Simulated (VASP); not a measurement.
Runs of VASP 6.6.1 on FeO. The structure is that of space group Fm-3m (No. 225), or close to it. The cells are those of the table. 

```csv
level,cell,gap on the mesh (eV),pressure (GPa),moment (μB)
PBEsol+U,"a = 3.067 Å, angles 60.0°, 2 atoms",none,(b),4.00
RPBE+D4+U,"a = 3.077 Å, angles 60.0°, 2 atoms",none,-8.5,4.00
RPBE+D4+U,"a = 3.048 Å, angles 60.0°, 2 atoms",none,-4.1,4.00
PBEsol+U,"a = 3.026 Å, angles 60.0°, 2 atoms",none,-4.9,4.00
RPBE+D4+U,"a = 3.056 Å, angles 60.0°, 2 atoms",none,(a),4.00
RPBE+D4+U,"a = 3.098 Å, angles 60.0°, 2 atoms",none,-11.4,4.00
```

Alike in all rows: task single point; potentials or basis VASP PAW PBE potentials, release 64 (Fe, O); spin collinear, ferromagnetic start; Fe d U = 4.0 eV; k mesh 10 × 10 × 10; cutoff (eV) 600; smearing gaussian 0.05 eV.

Estimate the missing entries.

(a) -5.4; (b) -11.8.

Caveats: the cell stands under tension; the PAW data sets were made with another functional, which shifts forces and pressure a little; a cell with one magnetic atom can't hold antiferromagnetic order, which such compounds often take.

A gap of «none» marks levels without a gap at the run's occupations.

Wall-clock times with 2 atoms in the input: RPBE+D4+U single point (4 runs), 33 to 69 s each; PBEsol+U single point (2 runs), 33 to 81 s each. They ran on one MPI rank of various AMD EPYC and Intel Xeon processors. Launch command: `mpirun -np 1 vasp_std > vasp.out`. This isn't a like-for-like benchmark. The hosts were shared, so the times are rough.
